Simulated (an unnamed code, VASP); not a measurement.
# Ti2C in VASP and in the unnamed code

INCAR

```
SYSTEM = Ti2C
PREC = Accurate
ENCUT = 520
EDIFF = 1E-7
ISMEAR = -1
SIGMA = 0.05
LREAL = .FALSE.
LASPH = .TRUE.
NELM = 80
ALGO = Normal
ISIF = 2
LWAVE = .FALSE.
LCHARG = .FALSE.
GGA = PS
NBANDS = 21
```

KPOINTS

```
regular mesh
0
G
  10 10 10
  0 0 0
```

File POSCAR:

```
Ti2C
1.0
    1.5609728505      0.9012280954      4.8771161940
   -1.5609728505      0.9012280954      4.8771161940
    0.0000000000     -1.8024561909      4.8771161940
Ti C
2 1
Direct
    0.7545021700      0.7545021700      0.7545021700
    0.2454978300      0.2454978300      0.2454978300
    0.5000000000      0.5000000000      0.5000000000
```

Contents of input.yaml:

```yaml
crystal:
  lattice:
    - [1.5609728505, 0.9012280954, 4.877116194]
    - [-1.5609728505, 0.9012280954, 4.877116194]
    - [0.0, -1.8024561909, 4.877116194]
  atoms:
    - { symbol: Ti, position: [0.75450217, 0.75450217, 0.75450217] }
    - { symbol: Ti, position: [0.24549783, 0.24549783, 0.24549783] }
    - { symbol: C, position: [0.5, 0.5, 0.5] }
kpoints:
  mp_grid: { grid: [10, 10, 10] }
scf:
  occupations: { method: fermi_dirac, width: 0.05 }
hamiltonian:
  xc: pbesol
  pseudopotentials: { kind: all_electron, lapw: { basis_error: 0.001 } }
output:
  forces: true
  stress: true
  eigenvalues: true
```

Change from the starting cell: volume scaled by 1.04.

Alike in both runs: task single point; functional PBEsol; k mesh 10 × 10 × 10; occupations fermi-dirac, width 0.05 eV; no spin polarisation.

```csv
,VASP,unnamed code
version,VASP 6.6.1,unnamed code
potentials or method,"VASP PAW PBE potentials, release 64 (Ti_sv, C), cutoff 520 eV","all-electron LAPW, scalar-relativistic"
```

```tsv
	VASP	unnamed code	unnamed code less VASP
gap on the k mesh at the Fermi level (eV)	none	none	-
pressure (GPa)	-10.9	-11.1	-0.20
traceless stress, the component that is largest in VASP (GPa)	0.59	0.62	+0.029
rms of the force components (eV/Å)	0.262	0.273	+0.0113
```

VASP's potentials were made for PBE, not for PBEsol. Atom by atom the forces differ by 0.011 eV/Å (rms over components). A gap of «none» marks a metal or a gap that the smearing closes. The unnamed code ran all-electron here, and VASP with PAW potentials.

How long it took:

- unnamed code: 20 s of wall time on 2 threads of an Intel Xeon Platinum 8259CL (Skylake/Cascade Lake), started by `dft run input.yaml --threads 2 --pin off --max-ram 8192MiB --backend cpu --events-out ev --progress --plain --runs-dir out`.

Each time is that of a single run on a host shared with other jobs, which can slow it. A run may also have computed things that aren't shown. The unnamed code was a development build.
